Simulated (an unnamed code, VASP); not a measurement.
**One calculation of ScH, two programs**

```
Sc H
1.0
     3.21179    0.05579    0.01289
     1.55628    2.81012    0.01811
     1.58065    0.94517    2.63349
Sc H
1 1
Direct
  0.00000 0.00000 0.00000
  0.50000 0.50000 0.50000
```

Alike in both runs: functional PBE; k mesh 14 × 14 × 14; occupations gaussian, width 0.1 eV; no spin polarisation.

The unnamed code relaxed the structure, and its values are those at the end. VASP's run is a single point on that final structure, the one shown.

|  | VASP | unnamed code |
| --- | --- | --- |
| version | VASP 6.6.1 | unnamed code |
| potentials or method | VASP PAW PBE potentials, release 64 (Sc_sv, H) | scalar-relativistic, plane waves, PAW |
| plane-wave cutoff (eV) | 520 | 420 |
| valence electrons in the cell | 12 | 12 |

The unnamed code gave:

| Property | Result |
| --- | --- |
| gap on the k mesh at the Fermi level (eV) | none |
| pressure (GPa) | 0.0 |

Q: Estimate VASP's values.

A: gap on the k mesh at the Fermi level (eV): none; pressure (GPa): 0.1.

A gap of «none» marks a metal or a gap that the smearing closes. The unnamed code's warnings: near symmetry operations not taken, structure snapped to symmetry.

Cost of the runs:

|  | unnamed code | VASP |
| --- | --- | --- |
| wall time | 7 s | not given |
| run on | 2 threads | 1 core |
| processor | Arm Neoverse V1 | AMD EPYC 7R43 (Zen 3) |
| launch command | `dft run input.yaml --threads 2 --pin off --max-ram 5120MiB --backend cpu --events-out ev --progress --plain --runs-dir out` | `mpirun -np 1 vasp_std > vasp.out` |

Each run was timed once on a host shared with other jobs, which can slow it. The unnamed code's time covers its whole relaxation, of 2 steps. The unnamed code was a development build. These times show the scale of the cost.
